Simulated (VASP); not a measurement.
Write the native input for VASP 6.6.1 that does the following.

```yaml
Task: single point
Functional: PBE
Potentials_or_basis: VASP PAW PBE potentials, release 64 (Sr_sv, Te)
Cutoff: 500 eV
k_mesh: 4 × 4 × 4
Occupations: gaussian, width 0.01 eV
Spin: no spin polarisation
Dipole_correction: no
Further_INCAR_settings: ALGO = Normal; EDIFF = 1e-06; NBANDS = 15
```

The structure of SrTe lies in POSCAR:

```
SrTe
1.0
    0.0000000000      3.8365767557      3.4965592047
    3.8365767557      0.0000000000      3.4965592047
    3.8365767557      3.8365767557      0.0000000000
Sr Te
1 1
Direct
    0.0000000000      0.0000000000      0.0000000000
    0.2500000000      0.2500000000      0.2500000000
```

This cell differs from its parent crystal: epitaxial xy strain +3.0%.

The input as run:

INCAR

```
SYSTEM = SrTe
PREC = Accurate
ENCUT = 500
EDIFF = 1E-6
ISMEAR = 0
SIGMA = 0.01
LREAL = .FALSE.
LASPH = .TRUE.
NELM = 120
ALGO = Normal
ISIF = 2
LWAVE = .FALSE.
LCHARG = .FALSE.
GGA = PE
NBANDS = 15
GGA_COMPAT = .FALSE.
```

KPOINTS

```
Automatic mesh
0
G
  4 4 4
  0 0 0
```

Potentials or basis: VASP PAW PBE potentials, release 64 (Sr_sv, Te).

Run with:

```console
$ cat potpaw_PBE.64/Sr_sv/POTCAR potpaw_PBE.64/Te/POTCAR > POTCAR
$ mpirun -np 1 vasp_std > vasp.out
```

Results of the run:

| Quantity | Value |
| --- | --- |
| Pressure | 0.2 GPa |
| Band gap on the k mesh | 2.67 eV (least direct gap 2.83 eV) |

Caveat: the cell differs from its parent crystal (epitaxial xy strain +3.0%); spin-orbit coupling is left out, which moves the levels of the heavy elements.

Wall time 28 s on 1 thread of Intel(R) Xeon(R) Platinum 8559C (Emerald Rapids) (shared host), peak memory 0.24 GiB.
